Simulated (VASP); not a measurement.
**LuScN2: single point with PBE**

The system is LuScN2.

```
CELL_PARAMETERS angstrom
3.27260 0.00000 0.00000
0.00000 3.27260 0.00000
0.00000 0.00000 4.61882
ATOMIC_POSITIONS crystal
Sc 0.00000 0.00000 0.00000
N 0.00000 0.00000 0.50000
N 0.50000 0.50000 0.00000
Lu 0.50000 0.50000 0.50000
```

```json
{
 "Program": "VASP 6.6.1",
 "Task": "single point",
 "Functional": "PBE",
 "Potentials or basis": "VASP PAW PBE potentials, release 64 (Sc_sv, N_h, Lu)",
 "Cutoff": "1330 eV",
 "k mesh": "8 × 8 × 6",
 "Occupations": "fermi-dirac, width 0.02 eV",
 "Spin": "no spin polarisation"
}
```

The pressure is 3.4 GPa and the band gap on the k mesh is zero (bands 23 and 24 overlap by 0.22 eV).

Levels at points of the mesh, in eV from the Fermi level:
| k point | band 20 | band 21 | band 22 | band 23 | band 24 | band 25 | band 26 | band 27 |
| --- | --- | --- | --- | --- | --- | --- | --- | --- |
| (0.00, 0.00, 0.00) | -0.77 | -0.09 | 0.10 | 0.13 | 0.13 | 2.54 | 2.54 | 2.78 |
| (0.50, 0.00, 0.00) | -2.62 | -2.52 | -2.17 | -1.68 | 3.54 | 3.72 | 4.17 | 4.93 |
| (0.50, 0.50, 0.00) | -0.93 | -0.63 | -0.63 | -0.43 | -0.09 | -0.09 | 4.48 | 4.91 |
| (0.00, 0.00, 0.50) | -1.03 | -1.03 | -0.45 | -0.45 | 0.91 | 1.32 | 3.76 | 4.18 |
| (0.50, 0.00, 0.50) | -2.84 | -2.83 | -2.64 | -2.63 | 4.26 | 4.30 | 4.36 | 6.81 |
| (0.50, 0.50, 0.50) | -2.83 | -2.16 | -1.97 | -1.97 | 3.24 | 3.24 | 4.68 | 4.68 |

It took 7.9 min on 1 thread of Intel(R) Xeon(R) Platinum 8259CL CPU @ 2.50GHz (Skylake/Cascade Lake) (shared host), peak memory 0.6 GiB.

Caveat: the cell stands under pressure; semilocal functionals underestimate gaps, and a narrow one can read as zero; spin-orbit coupling is left out, which moves the levels of the heavy elements.
